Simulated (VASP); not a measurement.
Set up this calculation in VASP 6.6.1, as the native input.

- Task: single point
- Functional: PBE
- Dispersion: D3(BJ)
- Potentials or basis: VASP PAW PBE potentials, release 64 (Se, Zr_sv)
- Cutoff: 400 eV
- k mesh: 12 × 12 × 1
- Occupations: gaussian, width 0.04 eV
- Spin: no spin polarisation
- Dipole correction: yes
- Further INCAR settings: ALGO = Normal; EDIFF = 1e-06; NBANDS = 19; NELMDL = -8

The structure of ZrSe2 lies in POSCAR:

```
ZrSe2
1.0
    3.6484482551      0.0000000000      0.0000000000
   -1.8242241276      3.1596488733      0.0000000000
    0.0000000000      0.0000000000     24.2600000000
Se Zr
2 1
Direct
    0.3333333333      0.6666666667      0.5520464126
    0.6666666667      0.3333333333      0.6872958917
    0.0000000000      0.0000000000      0.6194839085
```

One way to write it, as run:

INCAR

```
PREC     = Accurate       # precision mode
ENCUT    = 400            # plane-wave cutoff, eV
EDIFF    = 1E-6           # SCF threshold, eV
ISMEAR   = 0              # smearing method
SIGMA    = 0.04           # smearing width, eV
LREAL    = F              # projectors in reciprocal space
LASPH    = T              # aspherical terms in the spheres
NELM     = 120            # most SCF steps
ALGO     = Normal         # electronic algorithm
ISIF     = 2              # what is computed and relaxed
LWAVE    = F              # write WAVECAR
LCHARG   = T              # write CHGCAR
LDIPOL   = T            
IDIPOL   = 3            
DIPOL    = 0.5 0.5 0.620
GGA      = PE             # functional
IVDW     = 12             # dispersion correction
LELF     = T              # ELF
LVHAR    = T            
LVACPOTAV= T            
NBANDS   = 19             # bands
GGA_COMPAT= F            
NELMDL   = -8
```

KPOINTS

```
Automatic mesh
0
Gamma
  12 12 1
```

Potentials or basis: VASP PAW PBE potentials, release 64 (Se, Zr_sv).

The run is started by

```console
$ cat potpaw_PBE.64/Se/POTCAR potpaw_PBE.64/Zr_sv/POTCAR > POTCAR
$ mpirun -np 1 vasp_std > vasp.out
```

Results of the run:

```yaml
Largest_force: 0.079 eV/Å
Band_gap_on_the_k_mesh: zero (filled and empty bands overlap)
Dispersion_energy_per_atom: -0.287 eV
```

Wall time 110 s on 1 thread of Intel Xeon 8481C, with other jobs on the host, peak memory 0.33 GiB.
